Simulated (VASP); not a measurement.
BeB:

```
Be B
1.0
     2.46796    0.00000    0.00000
    -1.23398    2.13732    0.00000
     0.00000    0.00000    2.40712
Be B
1 1
Cartesian
  0.0000 0.0000 0.0000
  1.2340 0.7124 1.2036
```

| Item | Value |
| --- | --- |
| Program | VASP 6.6.1 |
| Task | relaxation of cell and atoms |
| Functional | PBE |
| Potentials or basis | VASP PAW PBE potentials, release 64 (Be, B) |
| Cutoff | 600 eV |
| k mesh | 6 × 6 × 8 |
| Occupations | gaussian, width 0.1 eV |
| Spin | no spin polarisation |

At the start: pressure 37.9 GPa; volume 6.35 Å³/atom.

Question: Where does the relaxation end?

Answer: Over 12 steps the energy falls by 867.5 meV/atom and the volume is 7.71 Å³/atom (+21.5 %); space group P-6m2 (No. 187, to 0.1 Å) before and after.

Step by step:
```csv
step,energy change (eV),largest force (eV/Å),pressure (GPa),volume (Å³)
1,0.0000,0.0000,37.88,12.70
2,-0.3053,0.0000,-0.33,15.66
3,-0.3055,0.0000,-1.09,15.75
4,-0.3619,0.0000,-1.15,15.80
5,-0.5081,0.0000,-2.74,15.87
6,-0.9725,0.0000,-6.35,15.84
7,-1.6380,0.0000,9.06,15.12
8,-1.6839,0.0000,-4.04,15.51
9,-1.7338,0.0000,0.14,15.37
10,-1.7344,0.0000,1.26,15.34
11,-1.7261,0.0000,-4.44,15.79
12,-1.7349,0.0000,0.09,15.42
```

Final structure:
```
Be B
1.0
     3.11767    0.00000    0.00000
    -1.55883    2.69998    0.00000
     0.00000    0.00000    1.83244
Be B
1 1
Direct
  0.00000 0.00000 0.00000
  0.66667 0.33333 0.50000
```

Caveat: the k points lie up to 0.43 Å⁻¹ apart in the final cell, too coarse for converged energies and pressures of a metal; the volume moved by over 15 % at a fixed basis, so the end points are rough; an odd number of electrons without spin polarisation forces a metal; a magnetic or distorted state may lie lower.

Time and hardware: the PBE cell relaxation behind this (2 atoms in its input) took 18 s of wall time on one MPI rank of Intel Xeon 8481C. Command: `mpirun -np 1 vasp_std > vasp.out`. The host was shared with other jobs, which can slow a run.
